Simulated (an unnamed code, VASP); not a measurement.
**One calculation of Bi4Te5, two programs**

Contents of INCAR:

```
ALGO     = Normal         # electronic algorithm
DIPOL    = 0.5 0.5 0.500
EDIFF    = 1E-6           # SCF threshold, eV
ENCUT    = 520            # plane-wave cutoff, eV
GGA      = PS             # functional
IDIPOL   = 3            
ISIF     = 2              # what is computed and relaxed
ISMEAR   = 0              # smearing method
LASPH    = True           # aspherical terms in the spheres
LCHARG   = False          # write CHGCAR
LDIPOL   = True         
LREAL    = False          # projectors in reciprocal space
LWAVE    = False          # write WAVECAR
NBANDS   = 55             # bands
NELM     = 80             # most SCF steps
PREC     = Accurate       # precision mode
SIGMA    = 0.05           # smearing width, eV
```

File KPOINTS:

```
k-points
0
Gamma
  9 9 1
```

File POSCAR:

```
Bi4Te5
1.0
    4.3808388107      0.0000000000      0.0000000000
   -2.1904194054      3.7939177000      0.0000000000
    0.0000000000      0.0000000000     31.1830352056
Bi Te
4 5
Direct
    0.3333333333      0.6666666667      0.2405153940
    0.3333333333      0.6666666667      0.4353415079
    0.0000000000      0.0000000000      0.5646584921
    0.0000000000      0.0000000000      0.7594846060
    0.6666666667      0.3333333333      0.2957836717
    0.0000000000      0.0000000000      0.3800732302
    0.6666666667      0.3333333333      0.5000000000
    0.3333333333      0.6666666667      0.6199267698
    0.6666666667      0.3333333333      0.7042163283
```

Input for the unnamed code:

```yaml
crystal:
  lattice:
    - [4.3808388107, 0.0, 0.0]
    - [-2.1904194054, 3.7939177, 0.0]
    - [0.0, 0.0, 31.1830352056]
  atoms:
    - { symbol: Bi, position: [0.3333333333, 0.6666666667, 0.240515394] }
    - { symbol: Te, position: [0.6666666667, 0.3333333333, 0.2957836717] }
    - { symbol: Te, position: [0.0, 0.0, 0.3800732302] }
    - { symbol: Bi, position: [0.3333333333, 0.6666666667, 0.4353415079] }
    - { symbol: Te, position: [0.6666666667, 0.3333333333, 0.5] }
    - { symbol: Bi, position: [0.0, 0.0, 0.5646584921] }
    - { symbol: Te, position: [0.3333333333, 0.6666666667, 0.6199267698] }
    - { symbol: Te, position: [0.6666666667, 0.3333333333, 0.7042163283] }
    - { symbol: Bi, position: [0.0, 0.0, 0.759484606] }
basis:
  ecutwfc: 420
kpoints:
  mp_grid: { grid: [9, 9, 1] }
hamiltonian:
  xc: pbesol
scf:
  occupations: { method: gaussian, width: 0.05 }
output:
  forces: true
  stress: true
  eigenvalues: true
  write_density: true
  write_potential: true
  elf: true
  volumetric_format: npy
efield:
  axis: 3
  dipole_correction: true
  ramp_width: 0.04
```

Alike in both runs: task single point; functional PBEsol; k mesh 9 × 9 × 1; occupations gaussian, width 0.05 eV; no spin polarisation.

```csv
,VASP,unnamed code
version,VASP 6.6.1,unnamed code
potentials or method,"VASP PAW PBE potentials, release 64 (Bi_d, Te)","scalar-relativistic, plane waves, PAW"
plane-wave cutoff (eV),520,420
valence electrons in the cell,90,140
```

|  | VASP | unnamed code | unnamed code less VASP |
| --- | --- | --- | --- |
| gap on the k mesh at the Fermi level (eV) | none | none | - |
| rms of the force components (eV/Å) | 0.216 | 0.217 | +0.0007 |

VASP's potentials were made for PBE, not for PBEsol. A gap of «none» marks a metal or a gap that the smearing closes. With one functional, cell and mesh, what is left measures potentials, basis and numerics. VASP's potentials hold 90 valence electrons a cell and the unnamed code's 140, so a difference there can come from the potentials and not from the codes. The unnamed code's warnings: xc potential rough in thin density.

Neither program's run includes spin-orbit coupling.

Cost of the runs:

|  | unnamed code | VASP |
| --- | --- | --- |
| wall time | 144 s | not given |
| run on | 1 thread | 1 core |
| processor | Intel Xeon at 2.5 GHz (Skylake/Cascade Lake) | Intel Xeon 6975P-C |
| launch command | `dft run input.yaml --threads 1 --pin off --max-ram 2560MiB --backend cpu --events-out ev --progress --plain --runs-dir out` | `mpirun -np 1 vasp_std > vasp.out` |

Each run was timed once on a host shared with other jobs, which can slow it. A run may also have computed things that aren't shown. The unnamed code was a development build.
